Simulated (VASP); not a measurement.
# Ni (Fm-3m) in VASP: notebook

Runs on Ni. Level: PBE. Tasks: single point.

Everything below comes from runs of VASP 6.6.1. Logs are shortened: lines on timing, memory, paths and dates and some standing lists are left out, and cuts for length are marked.

## (1) The cell of the first run

It takes space group Fm-3m (No. 225, cubic). The conventional cell has a = 3.463 Å, b = 3.463 Å, c = 3.463 Å, α = 90.00°, β = 90.00°, γ = 90.00°. Ni (site symmetry m-3m) has 12 Ni at 2.45 Å within 3.2 Å.

## (2) Single point, PBE (10.39 Å³/atom)

INCAR

```
SYSTEM = Ni
PREC = Accurate
ENCUT = 520
EDIFF = 1E-7
ISMEAR = 0
SIGMA = 0.05
LREAL = .FALSE.
LASPH = .TRUE.
NELM = 60
ALGO = Normal
ISIF = 2
LWAVE = .FALSE.
LCHARG = .FALSE.
GGA = PE
NBANDS = 11
```

KPOINTS

```
regular mesh
0
G
  22 22 22
  0 0 0
```

POSCAR

```
Ni
1.0
    0.0000000000      1.7317073187      1.7317073187
    1.7317073187      0.0000000000      1.7317073187
    1.7317073187      1.7317073187      0.0000000000
Ni
1
Direct
    0.0000000000      0.0000000000      0.0000000000
```

Potentials or basis: VASP PAW PBE potentials, release 64 (Ni).

Started as:

```
$ cat potpaw_PBE.64/Ni/POTCAR > POTCAR
$ mpirun -np 1 vasp_std > vasp.out
```

OUTCAR:

```text
SYSTEM = Ni
   PREC = Accurate
   ENCUT = 520
   EDIFF = 1E-7
   ISMEAR = 0
   LREAL = .FALSE.
   LASPH = .TRUE.
   NELM = 60
   ISIF = 2
   GGA = PE

 ion  position               nearest neighbor table
   1  0.000  0.000  0.000-

  LATTYP: Found a face centered cubic cell.
 ALAT       =     3.4634146374

  Lattice vectors:

 A1 = (   0.0000000000,   1.7317073187,   1.7317073187)
 A2 = (   1.7317073187,   0.0000000000,   1.7317073187)
 A3 = (   1.7317073187,   1.7317073187,   0.0000000000)

Analysis of symmetry for initial positions (statically):
=====================================================================
 Subroutine PRICEL returns:
 Original cell was already a primitive cell.

 Routine SETGRP: Setting up the symmetry group for a
 face centered cubic supercell.

 Subroutine GETGRP returns: Found 48 space group operations
 (whereof 48 operations were pure point group operations)
 out of a pool of 48 trial point group operations.

The static configuration has the point symmetry O_h .

Analysis of symmetry for dynamics (positions and initial velocities):
=====================================================================
 Subroutine PRICEL returns:
 Original cell was already a primitive cell.

 Routine SETGRP: Setting up the symmetry group for a
 face centered cubic supercell.

 Subroutine GETGRP returns: Found 48 space group operations
 (whereof 48 operations were pure point group operations)
 out of a pool of 48 trial point group operations.

The dynamic configuration has the point symmetry O_h .

 Subroutine INISYM returns: Found 48 space group operations
 (whereof 48 operations are pure point group operations),
 and found     1 'primitive' translations

----------------------------------------------------------------------------------------

                                     Primitive cell

  volume of cell :      10.3861

  direct lattice vectors                    reciprocal lattice vectors
     0.000000000  1.731707319  1.731707319    -0.288732394  0.288732394  0.288732394
     1.731707319  0.000000000  1.731707319     0.288732394 -0.288732394  0.288732394
     1.731707319  1.731707319  0.000000000     0.288732394  0.288732394 -0.288732394

  length of vectors
     2.449003976  2.449003976  2.449003976     0.500099176  0.500099176  0.500099176

  position of ions in fractional coordinates (direct lattice)
     0.000000000  0.000000000  0.000000000

  ion indices of the primitive-cell ions
   primitive index   ion index
                 1           1

----------------------------------------------------------------------------------------

 KPOINTS: regular mesh

Automatic generation of k-mesh.
 Grid dimensions read from file:
 generate k-points for:   22   22   22

 Generating k-lattice:

  Cartesian coordinates                     Fractional coordinates (reciprocal lattice)
    -0.013124200  0.013124200  0.013124200     0.045454545  0.000000000  0.000000000
     0.013124200 -0.013124200  0.013124200     0.000000000  0.045454545  0.000000000
     0.013124200  0.013124200 -0.013124200     0.000000000  0.000000000  0.045454545

  Length of vectors
     0.022731781  0.022731781  0.022731781

  Shift w.r.t. Gamma in fractional coordinates (k-lattice)
     0.000000000  0.000000000  0.000000000

 Subroutine IBZKPT returns following result:
 ===========================================

 Found    328 irreducible k-points:

 Following reciprocal coordinates:
            Coordinates               Weight
  0.000000  0.000000  0.000000      1.000000
  0.045455  0.000000  0.000000      8.000000
  0.090909  0.000000  0.000000      8.000000
  0.136364  0.000000  0.000000      8.000000
  0.181818  0.000000  0.000000      8.000000
  0.227273  0.000000  0.000000      8.000000
[... 16 lines left out ...]
  0.500000  0.045455  0.000000     24.000000
 -0.454545  0.045455  0.000000     24.000000
 [... further k-points ...]
   k-points           NKPTS =    328   k-points in BZ     NKDIM =    328   number of bands    NBANDS=     11
   number of dos      NEDOS =    301   number of ions     NIONS =      1
   total plane-waves  NPLWV =   5832
   dimension x,y,z NGX =    18 NGY =   18 NGZ =   18
   dimension x,y,z NGXF=    36 NGYF=   36 NGZF=   36
   ions per type =               1
   NGX,Y,Z   is equivalent  to a cutoff of  12.22, 12.22, 12.22 a.u.
   NGXF,Y,Z  is equivalent  to a cutoff of  24.44, 24.44, 24.44 a.u.
 SYSTEM =  Ni
   PREC   = accura    normal or accurate (medium, high low for compatibility)
   ISTART =      0    job   : 0-new  1-cont  2-samecut
   ICHARG =      2    charge: 1-file 2-atom 10-const
   ISPIN  =      1    spin polarized calculation?
   LNONCOLLINEAR =      F non collinear calculations
   LSORBIT =      F    spin-orbit coupling
   LASPH  =      T    aspherical Exc in radial PAW
   ENCUT  =  520.0 eV  38.22 Ry    6.18 a.u.   4.55  4.55  4.55*2*pi/ulx,y,z
   NELM   =     60;   NELMIN=  2; NELMDL= -5     # of ELM steps
   EDIFF  = 0.1E-06   stopping-criterion for ELM
   LREAL  =      F    real-space projection
   EDIFFG = 0.1E-05   stopping-criterion for IOM
   NSW    =      0    number of steps for IOM
   IBRION =     -1    ionic relax: 0-MD 1-quasi-New 2-CG
   NFREE  =      0    steps in history (QN), initial steepest desc. (CG)
   ISIF   =      2    stress and relaxation
   ISYM   =      2    0-nonsym 1-usesym 2-fastsym
   POTIM  = 0.5000    time-step for ionic-motion
   TEBEG  =    0.0;   TEEND  =   0.0 temperature during run
   PSTRESS=    0.0 pullay stress
   NELECT =      10.0000    total number of electrons
   NUPDOWN=      -1.0000    fix difference up-down
   EMIN   =  10.00;   EMAX   =-10.00  energy-range for DOS
   EFERMI =   0.00;   METHOD = LEGACY
   ISMEAR =     0;   SIGMA  =   0.05  broadening in eV -4-tet -1-fermi 0-gaus
   EFERMI_NEDOS =   21; number of points for ismear=-14 and -15
   IALGO  =     38    algorithm
   IMIX   =      4    mixing-type and parameters
     AMIX     =   0.40;   BMIX     =  1.00
     AMIX_MAG =   1.60;   BMIX_MAG =  1.00
  volume/ion in A,a.u.               =      10.39        70.09
  Fermi-wavevector in a.u.,A,eV,Ry     =   1.616554  3.054845 35.555402  2.613248
  Thomas-Fermi vector in A             =   2.711122
   LORBIT       =      0    0 simple, 1 ext, 2 COOP (PROOUT), +10 PAW based schemes
   GGA     = PE    functional components
   LHFCALC =     F    Hartree Fock is set to
   AEXX    =    0.0000 exact exchange contribution
   IVDW    =     0    specifies the selected vdW correction
   LEPSILON=     F    determine dielectric tensor
   LRPA    =     F    only Hartree local field effects (RPA)
 non-spin polarized calculation
 Gauss-broadening in eV      SIGMA  =   0.05
  energy-cutoff  :      520.00
  volume of cell :       10.39
 maximum number of plane-waves:       295
   NGX =  9   NGY =  9   NGZ =  9

 number of electron      10.0000000 magnetization

 number of electron       9.9999994 magnetization

 Free energy of the ion-electron system (eV)
  ---------------------------------------------------
  ext. energy  EPLUGINS =         0.00000000
  ---------------------------------------------------
  free energy    TOTEN  =        -5.40214100 eV

  energy without entropy =       -5.39646700  energy(sigma->0) =       -5.39930400

 E-fermi :   9.8464     XC(G=0): -13.5310

 val. band max:        9.8440021071   @ k =   0.4545   0.0909   0.0000
 cond. band min:       9.8469418285   @ k =   0.3636   0.2727   0.0909
 fundamental gap:      0.0029397214
 Fermi energy:         9.8464359748

 k-point     1 :       0.0000    0.0000    0.0000
  band No.  band energies     occupation
      1       0.6953      2.00000
      2       7.8823      2.00000
      3       7.8823      2.00000
      4       7.8823      2.00000
      5       9.0592      2.00000
      6       9.0592      2.00000
      7      34.0889      0.00000
      8      38.3837      0.00000
      9      38.3837      0.00000
     10      38.3837      0.00000
     11      41.5555      0.00000

 k-point     2 :       0.0455    0.0000    0.0000
  band No.  band energies     occupation
      1       0.7793      2.00000
      2       7.8580      2.00000
      3       7.9023      2.00000
      4       7.9023      2.00000
      5       9.0502      2.00000
      6       9.0502      2.00000
      7      33.8897      0.00000
      8      37.1628      0.00000
      9      38.1958      0.00000
     10      38.1958      0.00000
     11      41.8341      0.00000

 k-point     3 :       0.0909    0.0000    0.0000
  band No.  band energies     occupation
      1       1.0287      2.00000
      2       7.7896      2.00000
      3       7.9572      2.00000
      4       7.9572      2.00000
      5       9.0285      2.00000
      6       9.0285      2.00000
      7      32.8897      0.00000
      8      35.7424      0.00000
      9      37.7748      0.00000
     10      37.7749      0.00000
     11      42.4870      0.00000

 k-point     4 :       0.1364    0.0000    0.0000
  band No.  band energies     occupation
      1       1.4358      2.00000
      2       7.6903      2.00000
      3       8.0299      2.00000
      4       8.0299      2.00000
      5       9.0105      2.00000
      6       9.0105      2.00000
      7      30.8739      0.00000
      8      35.1713      0.00000
      9      37.3053      0.00000
     10      37.3053      0.00000
     11      42.5026      0.00000
[... 239 lines left out ...]
 k-point    22 :       0.4545    0.0455    0.0000
  band No.  band energies     occupation
      1       5.1519      2.00000
      2       7.8101      2.00000
      3       7.8928      2.00000
      4       8.8070      2.00000
      5       9.8282      1.39327
      6      10.1319      0.00000
      7      17.1545      0.00000
      8      32.3620      0.00000
      9      34.5107      0.00000
     10      35.3601      0.00000
     11      39.1427      0.00000

 k-point    23 :       0.5000    0.0455    0.0000
  band No.  band energies     occupation
      1       5.2251      2.00000
      2       7.7896      2.00000
      3       7.8662      2.00000
      4       9.1031      2.00000
      5       9.8508      0.90091
      6      10.4142      0.00000
      7      16.3393      0.00000
      8      32.2147      0.00000
      9      34.8323      0.00000
     10      34.9045      0.00000
     11      39.2500      0.00000

 k-point    24 :      -0.4545    0.0455    0.0000
  band No.  band energies     occupation
      1       5.2117      2.00000
      2       7.7989      2.00000
      3       7.8668      2.00000
      4       9.0574      2.00000
      5       9.8067      1.73854
      6      10.3700      0.00000
      7      16.5143      0.00000
      8      32.1676      0.00000
      9      34.6429      0.00000
     10      35.3186      0.00000
     11      38.8893      0.00000

 [... further k-points ...]

------------------------ aborting loop because EDIFF is reached ----------------------------------------

  FORCE on cell =-STRESS in cart. coord.  units (eV):
  Direction    XX          YY          ZZ          XY          YZ          ZX
  --------------------------------------------------------------------------------------
  -------------------------------------------------------------------------------------
  Total        0.5867137      0.5867137      0.5867137      0.0000000      0.0000000      0.0000000
  in kB       90.5072487     90.5072487     90.5072487      0.0000000      0.0000000      0.0000000
  external PRESSURE =      90.5072487 kB  Pullay stress =       0.0000000 kB

 VOLUME and BASIS-vectors are now :
 -----------------------------------------------------------------------------
  energy-cutoff  :      520.00
  volume of cell :       10.39
      direct lattice vectors                 reciprocal lattice vectors
     0.000000000  1.731707319  1.731707319    -0.288732394  0.288732394  0.288732394
     1.731707319  0.000000000  1.731707319     0.288732394 -0.288732394  0.288732394
     1.731707319  1.731707319  0.000000000     0.288732394  0.288732394 -0.288732394

 POSITION                                       TOTAL-FORCE (eV/Angst)
 -----------------------------------------------------------------------------------
      0.00000      0.00000      0.00000         0.000000      0.000000      0.000000
 -----------------------------------------------------------------------------------
    total drift:                                0.000000     -0.000000     -0.000000

  FREE ENERGIE OF THE ION-ELECTRON SYSTEM (eV)
  ---------------------------------------------------
  free  energy   TOTEN  =        -5.4021410048 eV

  energy  without entropy=       -5.3964670048  energy(sigma->0) =       -5.39930400
```

Wall time 30 s (1 thread of Intel Xeon 8259CL, shared host); peak memory 0.15 GiB.

What came out:

* Free energy: -5.4021 eV
* Pressure: 9.1 GPa
* Band gap on the k mesh: zero (bands 5 and 6 overlap by 1.04 eV)

Caveat: the cell stands under pressure; the run has no spin polarisation.

## (3) Single point, PBE (10.60 Å³/atom)

This run uses another cell than the first one, of 10.60 Å³/atom.

INCAR

```
SYSTEM = Ni
PREC     = Accurate       ! precision mode
ENCUT    = 520            ! plane-wave cutoff, eV
EDIFF    = 1E-6           ! SCF threshold, eV
ISMEAR   = 0              ! smearing method
SIGMA    = 0.05           ! smearing width, eV
LREAL    = .FALSE.        ! projectors in reciprocal space
LASPH    = .TRUE.         ! aspherical terms in the spheres
NELM     = 80             ! most SCF steps
ALGO     = Normal         ! electronic algorithm
ISIF     = 2              ! what is computed and relaxed
LWAVE    = .FALSE.        ! write WAVECAR
LCHARG   = .FALSE.        ! write CHGCAR
GGA      = PE             ! functional
NBANDS   = 11             ! bands
```

KPOINTS is that of step 2.

POSCAR

```
Ni
1.0
    0.0000000000      1.7436505052      1.7436505052
    1.7436505052      0.0000000000      1.7436505052
    1.7436505052      1.7436505052      0.0000000000
Ni
1
Direct
    0.0000000000      0.0000000000      0.0000000000
```

Potentials or basis: VASP PAW PBE potentials, release 64 (Ni).

Started as:

```
$ cat potpaw_PBE.64/Ni/POTCAR > POTCAR
$ mpirun -np 1 vasp_std > vasp.out
```

OUTCAR:

```text
SYSTEM = Ni
   PREC = Accurate
   ENCUT = 520
   EDIFF = 1E-6
   ISMEAR = 0
   LREAL = .FALSE.
   LASPH = .TRUE.
   NELM = 80
   ISIF = 2
   GGA = PE

 ion  position               nearest neighbor table
   1  0.000  0.000  0.000-

  LATTYP: Found a face centered cubic cell.
 ALAT       =     3.4873010104

  Lattice vectors:

 A1 = (   0.0000000000,   1.7436505052,   1.7436505052)
 A2 = (   1.7436505052,   0.0000000000,   1.7436505052)
 A3 = (   1.7436505052,   1.7436505052,   0.0000000000)

[... 513 lines left out ...]
     11      38.2191      0.00000

 [... further k-points ...]

------------------------ aborting loop because EDIFF is reached ----------------------------------------

  FORCE on cell =-STRESS in cart. coord.  units (eV):
  Direction    XX          YY          ZZ          XY          YZ          ZX
  --------------------------------------------------------------------------------------
  -------------------------------------------------------------------------------------
  Total        0.2834316      0.2834316      0.2834316      0.0000000      0.0000000     -0.0000000
  in kB       42.8302387     42.8302387     42.8302387      0.0000000      0.0000000     -0.0000000
  external PRESSURE =      42.8302387 kB  Pullay stress =       0.0000000 kB

 VOLUME and BASIS-vectors are now :
 -----------------------------------------------------------------------------
  energy-cutoff  :      520.00
  volume of cell :       10.60
      direct lattice vectors                 reciprocal lattice vectors
     0.000000000  1.743650505  1.743650505    -0.286754713  0.286754713  0.286754713
     1.743650505  0.000000000  1.743650505     0.286754713 -0.286754713  0.286754713
     1.743650505  1.743650505  0.000000000     0.286754713  0.286754713 -0.286754713

 POSITION                                       TOTAL-FORCE (eV/Angst)
 -----------------------------------------------------------------------------------
      0.00000      0.00000      0.00000         0.000000     -0.000000     -0.000000
 -----------------------------------------------------------------------------------
    total drift:                               -0.000000     -0.000000     -0.000000

  FREE ENERGIE OF THE ION-ELECTRON SYSTEM (eV)
  ---------------------------------------------------
  free  energy   TOTEN  =        -5.4110178547 eV

  energy  without entropy=       -5.4051695025  energy(sigma->0) =       -5.40809368
```

Wall time 32 s (1 thread of Intel Xeon 8259CL, shared host); peak memory 0.15 GiB.

What came out:

- Free energy: -5.4110 eV
- Pressure: 4.3 GPa
- Band gap on the k mesh: zero (bands 5 and 6 overlap by 1.00 eV)

Levels at points of the mesh, in eV from the Fermi level:
```tsv
k point	band 2	band 3	band 4	band 5	band 6	band 7	band 8	band 9
(0.00, 0.00, 0.00)	-1.90	-1.90	-1.90	-0.76	-0.76	24.07	28.20	28.20
(0.50, 0.00, 0.00)	-1.95	-1.95	-0.16	0.00	0.00	6.27	22.55	25.38
(0.50, 0.50, 0.00)	-3.81	-0.01	0.19	0.19	2.65	9.79	15.28	15.28
```

Caveat: the cell stands under pressure; the run has no spin polarisation. Spin polarisation is off, so any magnetic state and its effect on volume and gap are missing.

## (4) Single point, PBE (10.78 Å³/atom)

This run uses another cell than the first one, of 10.78 Å³/atom.

INCAR

```
PREC = Accurate
ENCUT = 520
EDIFF = 1E-6
ISMEAR = 0
SIGMA = 0.05
LREAL = False
LASPH = True
NELM = 100
ALGO = Normal
ISIF = 2
LWAVE = False
LCHARG = False
GGA = PE
NBANDS = 11
```

KPOINTS

```
regular mesh
0
Gamma
  22 22 22
```

POSCAR

```
Ni
1.0
    0.0000000000      1.7532767317      1.7532767317
    1.7532767317      0.0000000000      1.7532767317
    1.7532767317      1.7532767317      0.0000000000
Ni
1
Direct
    0.0000000000      0.0000000000      0.0000000000
```

Started as:

```
$ cat potpaw_PBE.64/Ni/POTCAR > POTCAR
$ mpirun -np 1 vasp_std > vasp.out
```

Run time: 45 s. Hardware: 1 thread of Intel Xeon 8259CL, shared host; peak memory 0.15 GiB.

Results (log left out):

```
Free energy            : -5.4137 eV
Pressure               : 0.8 GPa
Band gap on the k mesh : zero (bands 5 and 6 overlap by 0.98 eV)
```

Levels at points of the mesh, in eV from the Fermi level:
| k point | band 1 | band 2 | band 3 | band 4 | band 5 | band 6 | band 7 | band 8 | band 9 | band 10 |
| --- | --- | --- | --- | --- | --- | --- | --- | --- | --- | --- |
| (0.00, 0.00, 0.00) | -8.88 | -1.86 | -1.86 | -1.86 | -0.75 | -0.75 | 23.93 | 27.94 | 27.94 | 27.94 |
| (0.50, 0.00, 0.00) | -4.45 | -1.90 | -1.90 | -0.13 | 0.00 | 0.00 | 6.15 | 22.42 | 25.09 | 25.09 |
| (0.50, 0.50, 0.00) | -4.31 | -3.71 | -0.01 | 0.19 | 0.19 | 2.64 | 9.64 | 15.13 | 15.13 | 20.14 |

Caveat: the run has no spin polarisation. Spin polarisation is off, so any magnetic state and its effect on volume and gap are missing.

[end of part 1 of 2]
